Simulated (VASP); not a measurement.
# Mg12F (a cell with a defect) in VASP: further runs

The runs below take Mg12F (a cell with a defect) through single point, with PBE.

Everything below comes from runs of VASP 6.6.1. Logs are shortened: lines on timing, memory, paths and dates and some standing lists are left out, and cuts for length are marked.

### 1 The cell of the first run

The cell holds a defect, 13 atoms: a = 6.420 Å, b = 9.630 Å, c = 5.213 Å, α = 90.00°, β = 90.00°, γ = 120.00°.

### 2 Single point, PBE

Input file INCAR:

```
SYSTEM = Mg12F
PREC = Accurate
ENCUT = 520
EDIFF = 1E-6
ISMEAR = -1
SIGMA = 0.05
LREAL = .FALSE.
LASPH = .TRUE.
NELM = 60
ALGO = Normal
ISIF = 2
LWAVE = .FALSE.
LCHARG = .FALSE.
GGA = PE
NBANDS = 28
```

Input file KPOINTS:

```
Automatic mesh
0
G
  3 2 3
  0 0 0
```

Input file POSCAR:

```
Mg12F
1.0
    6.4200000000      0.0000000000      0.0000000000
   -4.8150000000      8.3398250000      0.0000000000
    0.0000000000      0.0000000000      5.2130400000
Mg F
12 1
Direct
   -0.0129741024      0.0406243536      0.0511218022
    0.1811086391      0.2618520173      0.5255474733
   -0.0376713041      0.4383904938      0.1922294861
    0.2296084863      0.6245454791      0.6211538757
    0.0273751539      0.7380370691     -0.0351234596
    0.2041672616      0.9403434724      0.4375182235
    0.4482659648     -0.0102040510      0.0280066909
    0.5681340690      0.1979897660      0.5962739591
    0.4419846472      0.3193232472      0.1155563740
    0.7255364957      0.5684411843      0.5857234934
    0.5653452405      0.6772204453      0.0562627565
    0.6809338468      0.8969252952      0.5139611436
   -0.0456129481      0.3626095272      1.6829335666
```

Potentials or basis: VASP PAW PBE potentials, release 64 (Mg, F).

Command:

```bash
cat potpaw_PBE.64/Mg/POTCAR potpaw_PBE.64/F/POTCAR > POTCAR
mpirun -np 1 vasp_std > vasp.out
```

OUTCAR:

```text
SYSTEM = Mg12F
   PREC = Accurate
   ENCUT = 520
   EDIFF = 1E-6
   ISMEAR = -1
   LREAL = .FALSE.
   LASPH = .TRUE.
   NELM = 60
   ISIF = 2
   GGA = PE

 ion  position               nearest neighbor table
   1  0.987  0.041  0.051-   9 2.83   6 2.88  12 2.98   5 3.08   2 3.09  11 3.18   7 3.24   7 3.24
                            12 3.30   2 3.31
   2  0.181  0.262  0.526-  13 2.27   9 2.60   8 2.87   1 3.09   3 3.20   6 3.21  10 3.27   1 3.31
                            12 3.37   4 3.38   9 3.41
   3  0.962  0.438  0.192-  13 2.65  13 2.75   4 2.84   5 2.95   9 2.97  10 3.16   2 3.20   8 3.22
                            11 3.45   4 3.46
   4  0.230  0.625  0.621-  13 2.27   5 2.74  12 2.83   3 2.84  11 2.99  10 3.01   6 3.27   2 3.38
                             3 3.46  10 3.49  11 3.53
   5  0.027  0.738  0.965-   7 2.60  10 2.68   4 2.74  11 2.76   3 2.95   6 2.99   1 3.08   6 3.23

   6  0.204  0.940  0.438-   7 2.55   8 2.55   1 2.88   5 2.99  12 3.20   2 3.21   5 3.23   4 3.27
                            12 3.31   7 3.38  10 3.44   9 3.59
   7  0.448  0.990  0.028-   6 2.55   5 2.60   8 2.85   9 3.23   1 3.24   1 3.24  12 3.28   6 3.38
                            12 3.40   8 3.44  11 3.45
   8  0.568  0.198  0.596-  13 2.22   6 2.55   7 2.85   2 2.87   9 3.04  10 3.19   9 3.21   3 3.22
                            12 3.35   7 3.44
   9  0.442  0.319  0.116-   2 2.60   1 2.83   3 2.97   8 3.04  11 3.14   8 3.21   7 3.23  10 3.27
                             2 3.41  10 3.51   6 3.59
  10  0.726  0.568  0.586-   5 2.68   4 3.01  11 3.04   3 3.16   8 3.19   9 3.27   2 3.27  11 3.29
                            12 3.34   6 3.44   4 3.49   9 3.51
  11  0.565  0.677  0.056-   5 2.76   4 2.99  12 3.02  10 3.04   9 3.14   1 3.18  10 3.29  12 3.38
                             3 3.45   7 3.45   4 3.53
  12  0.681  0.897  0.514-   4 2.83   1 2.98  11 3.02   6 3.20   7 3.28   1 3.30   6 3.31  10 3.34
                             8 3.35   2 3.37  11 3.38   7 3.40
  13  0.954  0.363  0.683-   8 2.22   4 2.27   2 2.27   3 2.65   3 2.75

  LATTYP: Found a simple monoclinic cell.
 ALAT       =     6.4200000000
 B/A-ratio  =     0.8120000000
 C/A-ratio  =     1.3228757108
 COS(beta)  =    -0.1889822286

  Lattice vectors:

 A1 = (   6.4200000000,   0.0000000000,   0.0000000000)
 A2 = (   0.0000000000,   0.0000000000,   5.2130400000)
 A3 = (  -1.6050000000,  -8.3398250000,   0.0000000000)

Analysis of symmetry for initial positions (statically):
=====================================================================
 Subroutine PRICEL returns:
 Original cell was already a primitive cell.

 Routine SETGRP: Setting up the symmetry group for a
 simple monoclinic supercell.

 Subroutine GETGRP returns: Found  1 space group operations
 (whereof  1 operations were pure point group operations)
 out of a pool of  4 trial point group operations.

The static configuration has the point symmetry C_1 .

Analysis of symmetry for dynamics (positions and initial velocities):
=====================================================================
 Subroutine PRICEL returns:
 Original cell was already a primitive cell.

 Routine SETGRP: Setting up the symmetry group for a
 simple monoclinic supercell.

 Subroutine GETGRP returns: Found  1 space group operations
 (whereof  1 operations were pure point group operations)
 out of a pool of  4 trial point group operations.

The dynamic configuration has the point symmetry C_1 .

 Subroutine INISYM returns: Found  1 space group operations
 (whereof  1 operations are pure point group operations),
 and found     1 'primitive' translations

----------------------------------------------------------------------------------------

                                     Primitive cell

[... 65 lines left out ...]
|           W    W   A  A   R    R  NN   N  II  NN   N  G    G  !!!           |
|           W    W  A    A  R    R  N N  N  II  N N  N  G       !!!           |
|           W WW W  AAAAAA  RRRRR   N  N N  II  N  N N  G  GGG   !            |
|           WW  WW  A    A  R   R   N   NN  II  N   NN  G    G                |
|           W    W  A    A  R    R  N    N  II  N    N   GGGG   !!!           |
|                                                                             |
|     Your reciprocal lattice and k-lattice belong to different lattice       |
|     classes:                                                                |
|                                                                             |
|        The reciprocal lattice is simple monoclinic,                         |
|        whereas your k-lattice is hexagonal.                                 |
|                                                                             |
|     Results are often still useful ...                                      |
|                                                                             |
 -----------------------------------------------------------------------------

 Subroutine IBZKPT returns following result:
 ===========================================

 Found     10 irreducible k-points:

 Following reciprocal coordinates:
            Coordinates               Weight
  0.000000  0.000000  0.000000      1.000000
  0.333333  0.000000  0.000000      2.000000
  0.000000  0.500000  0.000000      1.000000
  0.333333  0.500000  0.000000      2.000000
  0.000000  0.000000  0.333333      2.000000
  0.333333  0.000000  0.333333      2.000000
 -0.333333  0.000000  0.333333      2.000000
  0.000000  0.500000  0.333333      2.000000
  0.333333  0.500000  0.333333      2.000000
 -0.333333  0.500000  0.333333      2.000000
   k-points           NKPTS =     10   k-points in BZ     NKDIM =     10   number of bands    NBANDS=     28
   number of dos      NEDOS =    301   number of ions     NIONS =     13
   total plane-waves  NPLWV = 138240
   dimension x,y,z NGX =    48 NGY =   72 NGZ =   40
   dimension x,y,z NGXF=    96 NGYF=  144 NGZF=   80
   ions per type =              12   1
   NGX,Y,Z   is equivalent  to a cutoff of  12.43, 12.43, 12.76 a.u.
   NGXF,Y,Z  is equivalent  to a cutoff of  24.86, 24.86, 25.51 a.u.
 SYSTEM =  Mg12F
   PREC   = accura    normal or accurate (medium, high low for compatibility)
   ISTART =      0    job   : 0-new  1-cont  2-samecut
   ICHARG =      2    charge: 1-file 2-atom 10-const
   ISPIN  =      1    spin polarized calculation?
   LNONCOLLINEAR =      F non collinear calculations
   LSORBIT =      F    spin-orbit coupling
   LASPH  =      T    aspherical Exc in radial PAW
   ENCUT  =  520.0 eV  38.22 Ry    6.18 a.u.  11.94 17.91  9.69*2*pi/ulx,y,z
   NELM   =     60;   NELMIN=  2; NELMDL= -5     # of ELM steps
   EDIFF  = 0.1E-05   stopping-criterion for ELM
   LREAL  =      F    real-space projection
[... 7 lines left out ...]
   TEBEG  =    0.0;   TEEND  =   0.0 temperature during run
   PSTRESS=    0.0 pullay stress
   NELECT =      31.0000    total number of electrons
   NUPDOWN=      -1.0000    fix difference up-down
   EMIN   =  10.00;   EMAX   =-10.00  energy-range for DOS
   EFERMI =   0.00;   METHOD = LEGACY
   ISMEAR =    -1;   SIGMA  =   0.05  broadening in eV -4-tet -1-fermi 0-gaus
   EFERMI_NEDOS =   21; number of points for ismear=-14 and -15
   IALGO  =     38    algorithm
   IMIX   =      4    mixing-type and parameters
     AMIX     =   0.40;   BMIX     =  1.00
     AMIX_MAG =   1.60;   BMIX_MAG =  1.00
  volume/ion in A,a.u.               =      21.47       144.89
  Fermi-wavevector in a.u.,A,eV,Ry     =   0.786927  1.487076  8.425461  0.619254
  Thomas-Fermi vector in A             =   1.891564
   LORBIT       =      0    0 simple, 1 ext, 2 COOP (PROOUT), +10 PAW based schemes
   GGA     = PE    functional components
   LHFCALC =     F    Hartree Fock is set to
   AEXX    =    0.0000 exact exchange contribution
   IVDW    =     0    specifies the selected vdW correction
   LEPSILON=     F    determine dielectric tensor
   LRPA    =     F    only Hartree local field effects (RPA)
 non-spin polarized calculation
  energy-cutoff  :      520.00
  volume of cell :      279.11
 maximum number of plane-waves:      7549
   NGX = 23   NGY = 35   NGZ = 19

 number of electron      30.9999996 magnetization

 Free energy of the ion-electron system (eV)
  ---------------------------------------------------
  ext. energy  EPLUGINS =         0.00000000
  ---------------------------------------------------
  free energy    TOTEN  =       -20.54966737 eV

  energy without entropy =      -20.48075177  energy(sigma->0) =      -20.51520957

 E-fermi :   2.8116     XC(G=0):  -8.5494

 val. band max:        2.8005010046   @ k =   0.0000   0.5000   0.3333
 cond. band min:       2.8125473554   @ k =  -0.3333   0.0000   0.3333
 fundamental gap:      0.0120463508
 Fermi energy:         2.8116294879

 k-point     1 :       0.0000    0.0000    0.0000
  band No.  band energies     occupation
      1     -22.0984      2.00000
      2      -4.3265      2.00000
      3      -4.1670      2.00000
      4      -4.0642      2.00000
      5      -3.7941      2.00000
      6      -1.9138      2.00000
[... 289 lines left out ...]
     26       6.4941      0.00000
     27       6.5841      0.00000
 [bands above 27 left out]

------------------------ aborting loop because EDIFF is reached ----------------------------------------

  FORCE on cell =-STRESS in cart. coord.  units (eV):
  Direction    XX          YY          ZZ          XY          YZ          ZX
  --------------------------------------------------------------------------------------
  -------------------------------------------------------------------------------------
  Total        5.8704444      6.0146586      8.8016185      5.1354450      0.9578255     -1.2105074
  in kB       33.6975664     34.5253861     50.5231130     29.4785175      5.4981164     -6.9485633
  external PRESSURE =      39.5820218 kB  Pullay stress =       0.0000000 kB

 VOLUME and BASIS-vectors are now :
 -----------------------------------------------------------------------------
  energy-cutoff  :      520.00
  volume of cell :      279.11
      direct lattice vectors                 reciprocal lattice vectors
     6.420000000  0.000000000  0.000000000     0.155763240  0.089929945  0.000000000
    -4.815000000  8.339825000  0.000000000     0.000000000  0.119906593  0.000000000
     0.000000000  0.000000000  5.213040000     0.000000000  0.000000000  0.191826650

 POSITION                                       TOTAL-FORCE (eV/Angst)
 -----------------------------------------------------------------------------------
      6.14110      0.33880      0.26650        -0.330505     -0.171908     -0.664405
     -0.09810      2.18380      2.73970        -1.191806     -0.122794      1.327856
      4.06730      3.65610      1.00210         0.279091     -0.512386     -0.872220
     -1.53310      5.20860      3.23810         0.347275     -0.568638     -0.116168
     -3.37790      6.15510      5.02994        -0.278420     -0.052669      0.833375
     -3.21700      7.84230      2.28080        -1.234037     -1.531107      1.291803
     -1.88800      8.25473      0.14600         1.566027      0.943596     -0.728232
      2.69410      1.65120      3.10840         1.316579      1.469740      0.383900
      1.30000      2.66310      0.60240         0.564378      0.576876     -1.052031
      1.92090      4.74070      3.05340        -0.814739     -0.303931     -0.807972
      0.36870      5.64790      0.29330        -0.833281     -0.013114      0.337820
      0.05290      7.48020      2.67930         0.181537      0.450902      0.492541
      4.38120      3.02410      3.56016         0.427901     -0.164568     -0.426268
 -----------------------------------------------------------------------------------
    total drift:                               -0.000037     -0.000176      0.000338

  FREE ENERGIE OF THE ION-ELECTRON SYSTEM (eV)
  ---------------------------------------------------
  free  energy   TOTEN  =       -20.5496673748 eV

  energy  without entropy=      -20.4807517659  energy(sigma->0) =      -20.51520957
```

Run time: 70 s. Hardware: 1 thread of Intel Xeon Platinum 8559C (Emerald Rapids), shared host; peak memory 0.38 GiB.

What came out:

| Item | Value |
| --- | --- |
| Free energy | -20.5497 eV |
| Pressure | 4.0 GPa |
| Largest force | 2.353 eV/Å |
| Band gap on the k mesh | zero (an odd number of electrons rules out a gap without spin polarisation) |

Forces on the atoms (eV/Å):
```
Mg  -0.331 -0.172 -0.664
Mg  -1.192 -0.123  1.328
Mg   0.279 -0.512 -0.872
Mg   0.347 -0.569 -0.116
Mg  -0.278 -0.053  0.833
Mg  -1.234 -1.531  1.292
Mg   1.566  0.944 -0.728
Mg   1.317  1.470  0.384
Mg   0.564  0.577 -1.052
Mg  -0.815 -0.304 -0.808
Mg  -0.833 -0.013  0.338
Mg   0.182  0.451  0.493
F    0.428 -0.165 -0.426
```

Caveat: the k points lie up to 0.40 Å⁻¹ apart, too coarse for converged energies and pressures of a metal; the atoms stand as in a frame of molecular dynamics.

### 3 Single point, PBE

Input file INCAR:

```
SYSTEM = Mg12F
PREC = Accurate
ENCUT = 520
EDIFF = 1E-7
ISMEAR = -1
SIGMA = 0.05
LREAL = .False.
LASPH = .True.
NELM = 80
ALGO = Normal
ISIF = 2
LWAVE = .False.
LCHARG = .False.
GGA = PE
NBANDS = 28
```

Input file KPOINTS:

```
regular mesh
0
Gamma
  3 2 3
  0 0 0
```

Input file POSCAR:

```
Mg12F
1.0
    6.4200000000      0.0000000000      0.0000000000
   -4.8150000000      8.3398250000      0.0000000000
    0.0000000000      0.0000000000      5.2130400000
Mg F
12 1
Direct
    0.0910648147      0.0565599398      0.0566655924
    0.2137427556      0.2606289700      0.6035058239
   -0.0649093108      0.3901520715      0.0959325077
    0.1499064046      0.6054203775      0.6262372819
   -0.0506059164      0.6883717584      0.0229232847
    0.0354479321      0.8687592366      0.4496224852
    0.6028094840      0.0233098416      0.1745238863
    0.5938672623      0.1935052594      0.6051747157
    0.5152665607      0.3950802325      0.1136189248
    0.5970043031      0.5749880843      0.5450370609
    0.4587420410      0.6620402706      0.0524837715
    0.6435706876      0.9157266489      0.6044649571
   -0.0729952880      0.3392876949      1.7544465417
```

Potentials or basis: VASP PAW PBE potentials, release 64 (Mg, F).

Command:

```bash
cat potpaw_PBE.64/Mg/POTCAR potpaw_PBE.64/F/POTCAR > POTCAR
mpirun -np 1 vasp_std > vasp.out
```

Wall time 76 s (1 thread of Intel Xeon Platinum 8559C (Emerald Rapids), shared host); peak memory 0.37 GiB.

Results (log left out):

| Item | Value |
| --- | --- |
| Free energy | -20.6680 eV |
| Pressure | 5.0 GPa |
| Largest force | 1.791 eV/Å |
| Band gap on the k mesh | zero (an odd number of electrons rules out a gap without spin polarisation) |

Forces in eV/Å, atoms in the order of the input:
```
Mg  -0.062  0.122 -0.695
Mg  -1.099 -0.403 -0.243
Mg   1.004 -0.177  1.472
Mg  -0.068 -0.386 -1.099
Mg  -0.074  0.704 -0.167
Mg   0.719  0.362  1.532
Mg  -0.746  0.041 -1.620
Mg  -0.212  0.475  0.296
Mg  -0.566 -1.122 -0.423
Mg   0.436  0.431  0.720
Mg  -0.229  0.878  0.469
Mg   0.514 -0.735  1.450
F    0.382 -0.191 -1.692
```

Stress tensor (GPa, compression positive):
```
 2.90 -1.70 -0.17
-1.70  4.64 -0.39
-0.17 -0.39  7.49
```

Levels at points of the mesh, in eV from the Fermi level:
```tsv
k point	band 12	band 13	band 14	band 15	band 16	band 17	band 18	band 19
(0.00, 0.00, 0.00)	-1.55	-1.11	-0.10	-0.05	0.19	0.40	0.60	0.94
(0.00, 0.50, 0.00)	-1.66	-1.20	-0.91	-0.82	-0.58	0.10	0.62	1.64
```

Caveat: the k points lie up to 0.40 Å⁻¹ apart, too coarse for converged energies and pressures of a metal; the atoms stand as in a frame of molecular dynamics.
